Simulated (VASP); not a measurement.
Wanted: the native input for a VASP 6.6.1 run.

* Task: single point
* Functional: LDA
* Potentials or basis: VASP PAW LDA potentials, release 64 (Si)
* Cutoff: 500 eV
* k mesh: 24 × 24 × 20
* Occupations: gaussian, width 0.15 eV
* Spin: no spin polarisation
* Dipole correction: no
* Further INCAR settings: ALGO = Normal; EDIFF = 1e-06; NBANDS = 8

The structure of Si lies in POSCAR:

```
Si
1.0
    2.7515699556      0.0000000000      0.0000000000
   -1.3757849778      2.3829294819      0.0000000000
    0.0000000000      0.0000000000      2.3430366705
Si
1
Direct
    0.0000000000      0.0000000000      0.0000000000
```

This isn't the form of Si at room conditions, which is diamond.

This cell differs from its parent crystal: strain +0.050 along x and y, -0.050 along z.

The input as run:

INCAR

```
SYSTEM = Si
PREC     = Accurate       ! precision mode
ENCUT    = 500            ! plane-wave cutoff, eV
EDIFF    = 1E-6           ! SCF threshold, eV
ISMEAR   = 0              ! smearing method
SIGMA    = 0.15           ! smearing width, eV
LREAL    = .FALSE.        ! projectors in reciprocal space
LASPH    = .TRUE.         ! aspherical terms in the spheres
NELM     = 120            ! most SCF steps
ALGO     = Normal         ! electronic algorithm
ISIF     = 2              ! what is computed and relaxed
LWAVE    = .FALSE.        ! write WAVECAR
LCHARG   = .TRUE.         ! write CHGCAR
GGA      = CA             ! functional
LELF     = .TRUE.         ! ELF
LVHAR    = .TRUE.       
NBANDS   = 8              ! bands
GGA_COMPAT= .FALSE.
```

KPOINTS

```
regular mesh
0
G
  24 24 20
  0 0 0
```

Potentials or basis: VASP PAW LDA potentials, release 64 (Si).

Run with:

```bash
$ cat potpaw_LDA.64/Si/POTCAR > POTCAR
$ mpirun -np 1 vasp_std > vasp.out
```

Results of the run:

| Quantity | Value |
| --- | --- |
| Pressure | -2.8 GPa |
| Band gap on the k mesh | zero (bands 2 and 3 overlap by 12.51 eV) |

Caveat: the cell differs from its parent crystal (strain +0.050 along x and y, -0.050 along z); the stress differs along the axes, from -10 to 13 GPa.

Wall time 41 s on 1 thread of Intel Xeon 8481C, on a shared host, peak memory 0.16 GiB.
